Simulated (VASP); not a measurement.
# BaZrO3 (Pm-3m) in VASP: further runs

BaZrO3 is run at these levels: PBEsol; tasks: single point.

Program: VASP 6.6.1. These are calculated values, not measurements. Logs are shortened: lines on timing, memory, paths and dates and some standing lists are left out, and cuts for length are marked.

### 1 The cell of the first run

Symmetry: Pm-3m, No. 221, cubic system. Conventional cell: a = 4.181 Å, b = 4.181 Å, c = 4.181 Å, α = 90.00°, β = 90.00°, γ = 90.00°. Within 3.9 Å of Ba (site symmetry m-3m) lie 12 O at 2.96 Å and 8 Zr at 3.62 Å. Within 2.8 Å of Zr (site symmetry m-3m) lie 6 O at 2.09 Å. Within 2.8 Å of O (site symmetry 4/mmm) lie 2 Zr at 2.09 Å.

### 2 Single point, PBEsol

Contents of INCAR:

```
SYSTEM = BaZrO3
  PREC = Accurate
  ENCUT = 600
  EDIFF = 1E-6
  ISMEAR = 0
  SIGMA = 0.02
  LREAL = .FALSE.
  LASPH = .TRUE.
  NELM = 120
  ALGO = Normal
  ISIF = 2
  LWAVE = .FALSE.
  LCHARG = .FALSE.
  GGA = PS
  NBANDS = 28
  GGA_COMPAT = .FALSE.
```

Contents of KPOINTS:

```
Automatic mesh
0
G
  6 6 6
  0 0 0
```

Contents of POSCAR:

```
BaZrO3
1.0
    4.1807189684      0.0000000000      0.0000000000
    0.0000000000      4.1807189684      0.0000000000
    0.0000000000      0.0000000000      4.1807189684
Ba Zr O
1 1 3
Direct
    0.0000000000      0.0000000000      0.0000000000
    0.5000000000      0.5000000000      0.5000000000
    0.5000000000      0.5000000000      0.0000000000
    0.0000000000      0.5000000000      0.5000000000
    0.5000000000      0.0000000000      0.5000000000
```

Potentials or basis: VASP PAW PBE potentials, release 64 (Ba_sv, Zr_sv, O).

Command:

```sh
$ cat potpaw_PBE.64/Ba_sv/POTCAR potpaw_PBE.64/Zr_sv/POTCAR potpaw_PBE.64/O/POTCAR > POTCAR
$ mpirun -np 1 vasp_std > vasp.out
```

OUTCAR:

```text
SYSTEM = BaZrO3
   PREC = Accurate
   ENCUT = 600
   EDIFF = 1E-6
   ISMEAR = 0
   LREAL = .FALSE.
   LASPH = .TRUE.
   NELM = 120
   ISIF = 2
   GGA = PS

 ion  position               nearest neighbor table
   1  0.000  0.000  0.000-   3 2.96   4 2.96   5 2.96   4 2.96   5 2.96   3 2.96   4 2.96   4 2.96
                             3 2.96   5 2.96   5 2.96   3 2.96   2 3.62   2 3.62   2 3.62   2 3.62
   2  0.500  0.500  0.500-   3 2.09   4 2.09   5 2.09   3 2.09   5 2.09   4 2.09   1 3.62   1 3.62
                             1 3.62   1 3.62   1 3.62   1 3.62   1 3.62   1 3.62
   3  0.500  0.500  0.000-   2 2.09   2 2.09   1 2.96   1 2.96   1 2.96   1 2.96
   4  0.000  0.500  0.500-   2 2.09   2 2.09   1 2.96   1 2.96   1 2.96   1 2.96
   5  0.500  0.000  0.500-   2 2.09   2 2.09   1 2.96   1 2.96   1 2.96   1 2.96

  LATTYP: Found a simple cubic cell.
 ALAT       =     4.1807189684

  Lattice vectors:

 A1 = (   4.1807189684,   0.0000000000,   0.0000000000)
 A2 = (   0.0000000000,   4.1807189684,   0.0000000000)
 A3 = (   0.0000000000,   0.0000000000,   4.1807189684)

Analysis of symmetry for initial positions (statically):
=====================================================================
 Subroutine PRICEL returns:
 Original cell was already a primitive cell.

 Routine SETGRP: Setting up the symmetry group for a
 simple cubic supercell.

 Subroutine GETGRP returns: Found 48 space group operations
 (whereof 48 operations were pure point group operations)
 out of a pool of 48 trial point group operations.

The static configuration has the point symmetry O_h .

Analysis of symmetry for dynamics (positions and initial velocities):
=====================================================================
 Subroutine PRICEL returns:
 Original cell was already a primitive cell.

 Routine SETGRP: Setting up the symmetry group for a
 simple cubic supercell.

 Subroutine GETGRP returns: Found 48 space group operations
 (whereof 48 operations were pure point group operations)
 out of a pool of 48 trial point group operations.

The dynamic configuration has the point symmetry O_h .

 Subroutine INISYM returns: Found 48 space group operations
 (whereof 48 operations are pure point group operations),
 and found     1 'primitive' translations

----------------------------------------------------------------------------------------

                                     Primitive cell

  volume of cell :      73.0723

  direct lattice vectors                    reciprocal lattice vectors
     4.180718968  0.000000000  0.000000000     0.239193308  0.000000000  0.000000000
     0.000000000  4.180718968  0.000000000     0.000000000  0.239193308  0.000000000
     0.000000000  0.000000000  4.180718968     0.000000000  0.000000000  0.239193308

  length of vectors
     4.180718968  4.180718968  4.180718968     0.239193308  0.239193308  0.239193308

  position of ions in fractional coordinates (direct lattice)
     0.000000000  0.000000000  0.000000000
     0.500000000  0.500000000  0.500000000
     0.500000000  0.500000000  0.000000000
     0.000000000  0.500000000  0.500000000
     0.500000000  0.000000000  0.500000000

  ion indices of the primitive-cell ions
   primitive index   ion index
                 1           1
                 2           2
                 3           3
                 4           4
                 5           5

----------------------------------------------------------------------------------------

 KPOINTS: Automatic mesh

Automatic generation of k-mesh.
 Grid dimensions read from file:
 generate k-points for:    6    6    6

 Generating k-lattice:

  Cartesian coordinates                     Fractional coordinates (reciprocal lattice)
     0.039865551  0.000000000  0.000000000     0.166666667  0.000000000  0.000000000
     0.000000000  0.039865551  0.000000000     0.000000000  0.166666667  0.000000000
     0.000000000  0.000000000  0.039865551     0.000000000  0.000000000  0.166666667

  Length of vectors
     0.039865551  0.039865551  0.039865551

  Shift w.r.t. Gamma in fractional coordinates (k-lattice)
     0.000000000  0.000000000  0.000000000

 Subroutine IBZKPT returns following result:
 ===========================================

 Found     20 irreducible k-points:

 Following reciprocal coordinates:
            Coordinates               Weight
  0.000000  0.000000  0.000000      1.000000
  0.166667  0.000000  0.000000      6.000000
  0.333333  0.000000  0.000000      6.000000
  0.500000  0.000000  0.000000      3.000000
  0.166667  0.166667  0.000000     12.000000
  0.333333  0.166667  0.000000     24.000000
[... 12 lines left out ...]
  0.500000  0.500000  0.333333      6.000000
  0.500000  0.500000  0.500000      1.000000
   k-points           NKPTS =     20   k-points in BZ     NKDIM =     20   number of bands    NBANDS=     28
   number of dos      NEDOS =    301   number of ions     NIONS =      5
   total plane-waves  NPLWV =  46656
   dimension x,y,z NGX =    36 NGY =   36 NGZ =   36
   dimension x,y,z NGXF=    72 NGYF=   72 NGZF=   72
   ions per type =               1   1   3
   NGX,Y,Z   is equivalent  to a cutoff of  14.32, 14.32, 14.32 a.u.
   NGXF,Y,Z  is equivalent  to a cutoff of  28.63, 28.63, 28.63 a.u.
 SYSTEM =  BaZrO3
   PREC   = accura    normal or accurate (medium, high low for compatibility)
   ISTART =      0    job   : 0-new  1-cont  2-samecut
   ICHARG =      2    charge: 1-file 2-atom 10-const
   ISPIN  =      1    spin polarized calculation?
   LNONCOLLINEAR =      F non collinear calculations
   LSORBIT =      F    spin-orbit coupling
   LASPH  =      T    aspherical Exc in radial PAW
   ENCUT  =  600.0 eV  44.10 Ry    6.64 a.u.   8.35  8.35  8.35*2*pi/ulx,y,z
   NELM   =    120;   NELMIN=  2; NELMDL= -5     # of ELM steps
   EDIFF  = 0.1E-05   stopping-criterion for ELM
   LREAL  =      F    real-space projection
   EDIFFG = 0.1E-04   stopping-criterion for IOM
   NSW    =      0    number of steps for IOM
   IBRION =     -1    ionic relax: 0-MD 1-quasi-New 2-CG
   NFREE  =      0    steps in history (QN), initial steepest desc. (CG)
   ISIF   =      2    stress and relaxation
   ISYM   =      2    0-nonsym 1-usesym 2-fastsym
   POTIM  = 0.5000    time-step for ionic-motion
   TEBEG  =    0.0;   TEEND  =   0.0 temperature during run
   PSTRESS=    0.0 pullay stress
   NELECT =      40.0000    total number of electrons
   NUPDOWN=      -1.0000    fix difference up-down
   EMIN   =  10.00;   EMAX   =-10.00  energy-range for DOS
   EFERMI =   0.00;   METHOD = LEGACY
   ISMEAR =     0;   SIGMA  =   0.02  broadening in eV -4-tet -1-fermi 0-gaus
   EFERMI_NEDOS =   21; number of points for ismear=-14 and -15
   IALGO  =     38    algorithm
   IMIX   =      4    mixing-type and parameters
     AMIX     =   0.40;   BMIX     =  1.00
     AMIX_MAG =   1.60;   BMIX_MAG =  1.00
  volume/ion in A,a.u.               =      14.61        98.62
  Fermi-wavevector in a.u.,A,eV,Ry     =   1.339195  2.530712 24.401281  1.793444
  Thomas-Fermi vector in A             =   2.467606
   LORBIT       =      0    0 simple, 1 ext, 2 COOP (PROOUT), +10 PAW based schemes
   GGA     = PS    functional components
   LHFCALC =     F    Hartree Fock is set to
   AEXX    =    0.0000 exact exchange contribution
   IVDW    =     0    specifies the selected vdW correction
   LEPSILON=     F    determine dielectric tensor
   LRPA    =     F    only Hartree local field effects (RPA)
 non-spin polarized calculation
 Gauss-broadening in eV      SIGMA  =   0.02
  energy-cutoff  :      600.00
  volume of cell :       73.07
 maximum number of plane-waves:      2469
 NGX is ok and might be reduce to    36
   NGX = 17   NGY = 17   NGZ = 17

 number of electron      40.0000005 magnetization

 Free energy of the ion-electron system (eV)
  ---------------------------------------------------
  ext. energy  EPLUGINS =         0.00000000
  ---------------------------------------------------
  free energy    TOTEN  =       -43.62714222 eV

  energy without entropy =      -43.62714222  energy(sigma->0) =      -43.62714222

 E-fermi :   3.9339     XC(G=0): -11.0601

 val. band max:        3.6875573568   @ k =   0.5000   0.5000   0.5000
 cond. band min:       6.8108314002   @ k =   0.0000   0.0000   0.0000
 fundamental gap:      3.1232740434
 Fermi energy:         3.9338917177

 k-point     1 :       0.0000    0.0000    0.0000
  band No.  band energies     occupation
      1     -43.1401      2.00000
      2     -21.5295      2.00000
      3     -21.3613      2.00000
      4     -21.3613      2.00000
      5     -21.3613      2.00000
      6     -12.6145      2.00000
[... 20 lines left out ...]
     27      11.2353      0.00000
     28      11.2353      0.00000

 k-point     2 :       0.1667    0.0000    0.0000
  band No.  band energies     occupation
      1     -43.1392      2.00000
      2     -21.6030      2.00000
      3     -21.3594      2.00000
      4     -21.3594      2.00000
      5     -21.3387      2.00000
      6     -12.6243      2.00000
[... 20 lines left out ...]
     27      11.2366      0.00000
     28      11.9084      0.00000

 k-point     3 :       0.3333    0.0000    0.0000
  band No.  band energies     occupation
      1     -43.1374      2.00000
      2     -21.7344      2.00000
      3     -21.3556      2.00000
      4     -21.3556      2.00000
      5     -21.3034      2.00000
      6     -12.7380      2.00000
[... 20 lines left out ...]
     27      11.2856      0.00000
     28      11.4819      0.00000

 k-point     4 :       0.5000    0.0000    0.0000
  band No.  band energies     occupation
      1     -43.1365      2.00000
      2     -21.7960      2.00000
      3     -21.3537      2.00000
      4     -21.3537      2.00000
      5     -21.2872      2.00000
      6     -12.8017      2.00000
[... 20 lines left out ...]
     27      11.2197      0.00000
     28      12.2299      0.00000

 k-point     5 :       0.1667    0.1667    0.0000
  band No.  band energies     occupation
      1     -43.1383      2.00000
      2     -21.6205      2.00000
      3     -21.4278      2.00000
      4     -21.3575      2.00000
      5     -21.3045      2.00000
      6     -12.5735      2.00000
[... 20 lines left out ...]
     27      11.6702      0.00000
     28      11.8320      0.00000

 k-point     6 :       0.3333    0.1667    0.0000
  band No.  band energies     occupation
      1     -43.1365      2.00000
      2     -21.7077      2.00000
      3     -21.4400      2.00000
      4     -21.3538      2.00000
      5     -21.3029      2.00000
      6     -12.6205      2.00000
[... 339 lines left out ...]
      5     -21.3715      2.00000
      6     -11.8082      2.00000
[... 20 lines left out ...]
     27      11.9914      0.00000
     28      11.9914      0.00000

 k-point    18 :       0.5000    0.3333    0.3333
  band No.  band energies     occupation
      1     -43.1313      2.00000
      2     -21.6288      2.00000
      3     -21.5482      2.00000
      4     -21.5460      2.00000
      5     -21.3929      2.00000
      6     -11.7468      2.00000
[... 20 lines left out ...]
     27      11.9658      0.00000
     28      12.6779      0.00000

 k-point    19 :       0.5000    0.5000    0.3333
  band No.  band energies     occupation
      1     -43.1304      2.00000
      2     -21.6096      2.00000
      3     -21.6096      2.00000
      4     -21.5447      2.00000
      5     -21.4006      2.00000
      6     -11.6456      2.00000
[... 20 lines left out ...]
     27      12.2368      0.00000
     28      13.0300      0.00000

 k-point    20 :       0.5000    0.5000    0.5000
  band No.  band energies     occupation
      1     -43.1295      2.00000
      2     -21.6069      2.00000
      3     -21.6069      2.00000
      4     -21.6069      2.00000
      5     -21.3909      2.00000
      6     -11.3479      2.00000
[... 20 lines left out ...]
     27      12.9037      0.00000
     28      12.9037      0.00000

------------------------ aborting loop because EDIFF is reached ----------------------------------------

  FORCE on cell =-STRESS in cart. coord.  units (eV):
  Direction    XX          YY          ZZ          XY          YZ          ZX
  --------------------------------------------------------------------------------------
  -------------------------------------------------------------------------------------
  Total        0.4693945      0.4693945      0.4693945     -0.0000000      0.0000000     -0.0000000
  in kB       10.2919018     10.2919018     10.2919018     -0.0000000      0.0000000     -0.0000000
  external PRESSURE =      10.2919018 kB  Pullay stress =       0.0000000 kB

 VOLUME and BASIS-vectors are now :
 -----------------------------------------------------------------------------
  energy-cutoff  :      600.00
  volume of cell :       73.07
      direct lattice vectors                 reciprocal lattice vectors
     4.180718968  0.000000000  0.000000000     0.239193308  0.000000000  0.000000000
     0.000000000  4.180718968  0.000000000     0.000000000  0.239193308  0.000000000
     0.000000000  0.000000000  4.180718968     0.000000000  0.000000000  0.239193308

 POSITION                                       TOTAL-FORCE (eV/Angst)
 -----------------------------------------------------------------------------------
      0.00000      0.00000      0.00000         0.000000      0.000000      0.000000
      2.09036      2.09036      2.09036         0.000000      0.000000      0.000000
      2.09036      2.09036      0.00000         0.000000      0.000000      0.000000
      0.00000      2.09036      2.09036         0.000000      0.000000      0.000000
      2.09036      0.00000      2.09036         0.000000      0.000000      0.000000
 -----------------------------------------------------------------------------------
    total drift:                                0.000000      0.000000      0.000000

  FREE ENERGIE OF THE ION-ELECTRON SYSTEM (eV)
  ---------------------------------------------------
  free  energy   TOTEN  =       -43.6271422175 eV

  energy  without entropy=      -43.6271422175  energy(sigma->0) =      -43.62714222
```

Wall time 31 s (1 thread of Intel Xeon Platinum 8375C at 2.90GHz (Ice Lake), shared host); peak memory 0.23 GiB.

What came out:

| Property | Result |
| --- | --- |
| Free energy | -43.6271 eV |
| Pressure | 1.0 GPa |
| Band gap on the k mesh | 3.12 eV (least direct gap 3.34 eV) |

Levels at points of the mesh, in eV from the valence-band top:
| k point | band 17 | band 18 | band 19 | band 20 | band 21 | band 22 | band 23 | band 24 |
| --- | --- | --- | --- | --- | --- | --- | --- | --- |
| (0.00, 0.00, 0.00) | -1.01 | -0.21 | -0.21 | -0.21 | 3.12 | 3.12 | 3.12 | 4.55 |
| (0.50, 0.00, 0.00) | -1.77 | -1.74 | -0.44 | -0.44 | 3.59 | 5.74 | 5.74 | 6.39 |
| (0.50, 0.50, 0.00) | -0.94 | -0.94 | -0.77 | -0.08 | 5.70 | 5.70 | 6.47 | 6.49 |
| (0.50, 0.50, 0.50) | -2.57 | 0.00 | 0.00 | 0.00 | 5.93 | 5.93 | 5.93 | 7.06 |

Caveat: the PAW data sets were made with another functional, which shifts forces and pressure a little; spin-orbit coupling is left out, which moves the levels of the heavy elements. A k mesh can miss the band edges.

### 3 Single point, PBEsol

Contents of INCAR:

```
  ALGO = Normal
  EDIFF = 1E-6
  ENCUT = 600
  GGA = PS
  GGA_COMPAT = False
  ISIF = 2
  ISMEAR = 0
  LASPH = True
  LCHARG = False
  LREAL = False
  LWAVE = False
  NBANDS = 28
  NELM = 120
  PREC = Accurate
  SIGMA = 0.02
```

Contents of KPOINTS:

```
k-points
0
Gamma
  6 6 6
```

POSCAR is that of step 2.

Potentials or basis: VASP PAW PBE potentials, release 64 (Ba_sv, Zr_sv, O).

Command:

```sh
$ cat potpaw_PBE.64/Ba_sv/POTCAR potpaw_PBE.64/Zr_sv/POTCAR potpaw_PBE.64/O/POTCAR > POTCAR
$ mpirun -np 1 vasp_std > vasp.out
```

Wall time 33 s (1 thread of Intel Xeon Platinum 8375C at 2.90GHz (Ice Lake), shared host); peak memory 0.23 GiB.

It converged, with:

```
Free energy            : -43.6271 eV
Pressure               : 1.0 GPa
Band gap on the k mesh : 3.12 eV (least direct gap 3.34 eV)
```

Levels at points of the mesh, in eV from the valence-band top:
| k point | band 16 | band 17 | band 18 | band 19 | band 20 | band 21 | band 22 | band 23 | band 24 | band 25 |
| --- | --- | --- | --- | --- | --- | --- | --- | --- | --- | --- |
| (0.00, 0.00, 0.00) | -1.01 | -1.01 | -0.21 | -0.21 | -0.21 | 3.12 | 3.12 | 3.12 | 4.55 | 4.55 |
| (0.50, 0.00, 0.00) | -1.77 | -1.77 | -1.74 | -0.44 | -0.44 | 3.59 | 5.74 | 5.74 | 6.39 | 6.64 |
| (0.50, 0.50, 0.00) | -2.47 | -0.94 | -0.94 | -0.77 | -0.08 | 5.70 | 5.70 | 6.47 | 6.49 | 7.72 |
| (0.50, 0.50, 0.50) | -2.57 | -2.57 | 0.00 | 0.00 | 0.00 | 5.93 | 5.93 | 5.93 | 7.06 | 7.06 |

Caveat: the PAW data sets were made with another functional, which shifts forces and pressure a little; spin-orbit coupling is left out, which moves the levels of the heavy elements. A k mesh can miss the band edges.
